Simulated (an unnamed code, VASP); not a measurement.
**P in VASP and in the unnamed code**

```
P
1.0
     2.50935   -4.09334    0.00000
     2.50935    4.09334    0.00000
     0.00000    0.00000    5.97754
P
5
Direct
  0.50000 0.00000 0.18081
  0.00000 0.50000 0.81919
  0.00000 0.50000 0.18081
  0.50000 0.00000 0.81919
  0.00000 0.00000 0.00000
```

Alike in both runs: task relaxation of cell and atoms; functional PBE; k mesh 10 × 10 × 6; occupations gaussian, width 0.1 eV; no spin polarisation.

|  | VASP | unnamed code |
| --- | --- | --- |
| version | VASP 6.6.1 | unnamed code |
| potentials or method | VASP PAW PBE potentials, release 64 (P) | scalar-relativistic, plane waves, PAW |
| plane-wave cutoff (eV) | 600 | 420 |
| valence electrons in the cell | 25 | 25 |

|  | VASP | unnamed code | unnamed code less VASP |
| --- | --- | --- | --- |
| gap on the k mesh at the Fermi level, each at its own relaxed structure (eV) | none | none | - |
| relaxed volume (Å³/atom) | 24.34 | 23.82 | -0.514 |
| relaxed length of the cell vector where the two differ most in proportion (Å) | 5.951 | 5.830 | -0.1215 |

A gap of «none» marks a metal or a gap that the smearing closes.
